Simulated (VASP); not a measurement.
# BAs (F-43m) in VASP: notebook

Runs on BAs. Level: PBE. Tasks: single point, relaxation of cell and atoms.

All numbers are computed with VASP 6.6.1; they aren't measurements. Logs are shortened: lines on timing, memory, paths and dates and some standing lists are left out, and cuts for length are marked.

## (1) The cell of the first run

Symmetry: F-43m, No. 216, cubic system. Conventional cell: a = 4.777 Å, b = 4.777 Å, c = 4.777 Å, α = 90.00°, β = 90.00°, γ = 90.00°. B (site symmetry -43m) has 4 As at 2.07 Å within 2.7 Å. As (site symmetry -43m) has 4 B at 2.07 Å within 2.7 Å.

## (2) Single point, PBE

The input, INCAR:

```
PREC = Accurate ; ENCUT = 500
EDIFF = 1E-6 ; ISMEAR = 0
SIGMA = 0.1 ; LREAL = False
LASPH = True ; NELM = 120
ALGO = Normal ; ISIF = 2
LWAVE = False ; LCHARG = False
GGA = PE ; NBANDS = 11
GGA_COMPAT = False
```

The input, KPOINTS:

```
Automatic mesh
0
Gamma
  6 6 6
```

The input, POSCAR:

```
BAs
1.0
    0.0000000000      2.3885000000      2.3885000000
    2.3885000000      0.0000000000      2.3885000000
    2.3885000000      2.3885000000      0.0000000000
B As
1 1
Direct
    0.0000000000      0.0000000000      0.0000000000
    0.2500000000      0.2500000000      0.2500000000
```

Potentials or basis: VASP PAW PBE potentials, release 64 (B, As).

Launch:

```console
$ cat potpaw_PBE.64/B/POTCAR potpaw_PBE.64/As/POTCAR > POTCAR
$ mpirun -np 1 vasp_std > vasp.out
```

OUTCAR:

```text
PREC = Accurate
   ENCUT = 500
   EDIFF = 1E-6
   ISMEAR = 0
   LREAL = False
   LASPH = True
   NELM = 120
   ISIF = 2
   GGA = PE

 ion  position               nearest neighbor table
   1  0.000  0.000  0.000-   2 2.07   2 2.07   2 2.07   2 2.07
   2  0.250  0.250  0.250-   1 2.07   1 2.07   1 2.07   1 2.07

  LATTYP: Found a face centered cubic cell.
 ALAT       =     4.7770000000

  Lattice vectors:

 A1 = (   0.0000000000,   2.3885000000,   2.3885000000)
 A2 = (   2.3885000000,   0.0000000000,   2.3885000000)
 A3 = (   2.3885000000,   2.3885000000,   0.0000000000)

Analysis of symmetry for initial positions (statically):
=====================================================================
 Subroutine PRICEL returns:
 Original cell was already a primitive cell.

 Routine SETGRP: Setting up the symmetry group for a
 face centered cubic supercell.

 Subroutine GETGRP returns: Found 24 space group operations
 (whereof 24 operations were pure point group operations)
 out of a pool of 48 trial point group operations.

The static configuration has the point symmetry T_d .

Analysis of symmetry for dynamics (positions and initial velocities):
=====================================================================
 Subroutine PRICEL returns:
 Original cell was already a primitive cell.

 Routine SETGRP: Setting up the symmetry group for a
 face centered cubic supercell.

 Subroutine GETGRP returns: Found 24 space group operations
 (whereof 24 operations were pure point group operations)
 out of a pool of 48 trial point group operations.

The dynamic configuration has the point symmetry T_d .

 Subroutine INISYM returns: Found 24 space group operations
 (whereof 24 operations are pure point group operations),
 and found     1 'primitive' translations

----------------------------------------------------------------------------------------

                                     Primitive cell

  volume of cell :      27.2525

  direct lattice vectors                    reciprocal lattice vectors
     0.000000000  2.388500000  2.388500000    -0.209336404  0.209336404  0.209336404
     2.388500000  0.000000000  2.388500000     0.209336404 -0.209336404  0.209336404
     2.388500000  2.388500000  0.000000000     0.209336404  0.209336404 -0.209336404

  length of vectors
     3.377849094  3.377849094  3.377849094     0.362581287  0.362581287  0.362581287

  position of ions in fractional coordinates (direct lattice)
     0.000000000  0.000000000  0.000000000
     0.250000000  0.250000000  0.250000000

[... 76 lines left out ...]
   TEBEG  =    0.0;   TEEND  =   0.0 temperature during run
   PSTRESS=    0.0 pullay stress
   NELECT =       8.0000    total number of electrons
   NUPDOWN=      -1.0000    fix difference up-down
   EMIN   =  10.00;   EMAX   =-10.00  energy-range for DOS
   EFERMI =   0.00;   METHOD = LEGACY
   ISMEAR =     0;   SIGMA  =   0.10  broadening in eV -4-tet -1-fermi 0-gaus
   EFERMI_NEDOS =   21; number of points for ismear=-14 and -15
   IALGO  =     38    algorithm
   IMIX   =      4    mixing-type and parameters
     AMIX     =   0.40;   BMIX     =  1.00
     AMIX_MAG =   1.60;   BMIX_MAG =  1.00
  volume/ion in A,a.u.               =      13.63        91.95
  Fermi-wavevector in a.u.,A,eV,Ry     =   1.088018  2.056057 16.106360  1.183784
  Thomas-Fermi vector in A             =   2.224191
   LORBIT       =      0    0 simple, 1 ext, 2 COOP (PROOUT), +10 PAW based schemes
   GGA     = PE    functional components
   LHFCALC =     F    Hartree Fock is set to
   AEXX    =    0.0000 exact exchange contribution
   IVDW    =     0    specifies the selected vdW correction
   LEPSILON=     F    determine dielectric tensor
   LRPA    =     F    only Hartree local field effects (RPA)
 non-spin polarized calculation
 Gauss-broadening in eV      SIGMA  =   0.10
  energy-cutoff  :      500.00
  volume of cell :       27.25
 maximum number of plane-waves:       701
 NGX is ok and might be reduce to    28

 number of electron       8.0000000 magnetization

 Free energy of the ion-electron system (eV)
  ---------------------------------------------------
  ext. energy  EPLUGINS =         0.00000000
  ---------------------------------------------------
  free energy    TOTEN  =       -11.38737029 eV

  energy without entropy =      -11.38737029  energy(sigma->0) =      -11.38737029

 E-fermi :   6.6082     XC(G=0): -10.5810

 val. band max:        6.1325607774   @ k =   0.0000   0.0000   0.0000
 cond. band min:       7.4050152474   @ k =   0.3333   0.3333   0.0000
 fundamental gap:      1.2724544700
 Fermi energy:         6.6082246857

 k-point     1 :       0.0000    0.0000    0.0000
  band No.  band energies     occupation
      1      -9.2706      2.00000
      2       6.1326      2.00000
      3       6.1326      2.00000
      4       6.1326      2.00000
      5       9.4064      0.00000
      6       9.4064      0.00000
      7       9.4064      0.00000
      8      10.8198      0.00000
      9      15.7143      0.00000
     10      19.0790      0.00000
     11      19.0790      0.00000
[... 197 lines left out ...]
 k-point    16 :      -0.3333    0.5000    0.1667
  band No.  band energies     occupation
      1      -4.9616      2.00000
      2      -2.0763      2.00000
      3       0.9765      2.00000
      4       1.1718      2.00000
      5       9.9022      0.00000
      6      10.1191      0.00000
      7      14.7769      0.00000
      8      15.0217      0.00000
      9      18.4396      0.00000
     10      21.7908      0.00000
     11      21.9615      0.00000

------------------------ aborting loop because EDIFF is reached ----------------------------------------

  FORCE on cell =-STRESS in cart. coord.  units (eV):
  Direction    XX          YY          ZZ          XY          YZ          ZX
  --------------------------------------------------------------------------------------
  -------------------------------------------------------------------------------------
  Total        0.5897231      0.5897231      0.5897231     -0.0000000     -0.0000000      0.0000000
  in kB       34.6699311     34.6699311     34.6699311     -0.0000000     -0.0000000      0.0000000
  external PRESSURE =      34.6699311 kB  Pullay stress =       0.0000000 kB

 VOLUME and BASIS-vectors are now :
 -----------------------------------------------------------------------------
  energy-cutoff  :      500.00
  volume of cell :       27.25
      direct lattice vectors                 reciprocal lattice vectors
     0.000000000  2.388500000  2.388500000    -0.209336404  0.209336404  0.209336404
     2.388500000  0.000000000  2.388500000     0.209336404 -0.209336404  0.209336404
     2.388500000  2.388500000  0.000000000     0.209336404  0.209336404 -0.209336404

 POSITION                                       TOTAL-FORCE (eV/Angst)
 -----------------------------------------------------------------------------------
      0.00000      0.00000      0.00000         0.000000     -0.000000     -0.000000
      1.19425      1.19425      1.19425        -0.000000      0.000000      0.000000
 -----------------------------------------------------------------------------------
    total drift:                               -0.000000     -0.000000     -0.000000

  FREE ENERGIE OF THE ION-ELECTRON SYSTEM (eV)
  ---------------------------------------------------
  free  energy   TOTEN  =       -11.3873702870 eV

  energy  without entropy=      -11.3873702870  energy(sigma->0) =      -11.38737029
```

stdout:

```text
POSCAR found type information on POSCAR B As
 POSCAR found :  2 types and       2 ions
 scaLAPACK will be used
 LDA part: xc-table for (Slater+PW92), standard interpolation
 POSCAR, INCAR and KPOINTS ok, starting setup
 FFT: planning ... GRIDC
 FFT: planning ... GRID_SOFT
 FFT: planning ... GRID
 WAVECAR not read
 entering main loop
```

Wall time 7.5 s (1 thread of Intel Xeon 8481C, shared host); peak memory 0.15 GiB.

Results:

```
Free energy            : -11.3874 eV
Pressure               : 3.5 GPa
Band gap on the k mesh : 1.27 eV (least direct gap 3.27 eV)
```

Levels at points of the mesh, in eV from the valence-band top:
| k point | band 1 | band 2 | band 3 | band 4 | band 5 | band 6 | band 7 | band 8 |
| --- | --- | --- | --- | --- | --- | --- | --- | --- |
| (0.00, 0.00, 0.00) | -15.40 | 0.00 | 0.00 | 0.00 | 3.27 | 3.27 | 3.27 | 4.69 |
| (0.50, 0.00, 0.00) | -12.53 | -8.79 | -1.82 | -1.82 | 2.69 | 4.78 | 4.78 | 8.86 |
| (0.50, 0.50, 0.00) | -11.21 | -8.53 | -4.08 | -4.08 | 1.42 | 1.44 | 11.37 | 11.37 |

Caveat: the cell stands under pressure. A k mesh can miss the band edges.

[end of part 1 of 2]
